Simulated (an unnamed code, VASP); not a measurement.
## Re: VASP beside the unnamed code

```xyz
2
Lattice="2.7392 0.0000 0.0000 -1.3696 2.3722 0.0000 0.0000 0.0000 4.4119" Properties=species:S:1:pos:R:3 pbc="T T T"
Re    0.0000    1.5815    1.1030
Re    1.3696    0.7907    3.3089
```

Alike in both runs: task single point; functional LDA; k mesh 13 × 13 × 7; occupations methfessel-paxton of order 1, width 0.3 eV; no spin polarisation.

```csv
,VASP,unnamed code
version,VASP 6.6.1,unnamed code
potentials or method,"VASP PAW LDA potentials, release 64 (Re), cutoff 600 eV","plane waves (420 eV) with PAW, scalar-relativistic"
valence electrons in the cell,14,30
```

The unnamed code gave:

```
pressure (GPa)                                                : -0.2
traceless stress, the component that is largest in VASP (GPa) : 0.21
```

Problem. Estimate VASP's values.

Solution. Pressure (GPa): 1.4; traceless stress, the component that is largest in VASP (GPa): 0.10.

LDA's correlation is that of Perdew and Zunger in VASP and of Perdew and Wang (1992) in the unnamed code. VASP's potentials hold 14 valence electrons a cell and the unnamed code's 30, so a difference there can come from the potentials and not from the codes.

Spin-orbit coupling is off throughout.

Run times:

|  | VASP | unnamed code |
| --- | --- | --- |
| wall time | not given | 0.66 s |
| run on | 1 core | 2 threads |
| processor | Intel Xeon 6975P-C (Granite Rapids) | Intel Xeon 6975P-C (Granite Rapids) |
| launch command | `mpirun -np 1 vasp_std > vasp.out` | `dft run input.yaml --threads 2 --pin off --max-ram 5120MiB --backend cpu --events-out ev --progress --plain --runs-dir out` |

Each time is that of a single run on a host shared with other jobs, which can slow it. A run may also have computed things that aren't shown. The unnamed code was a development build.
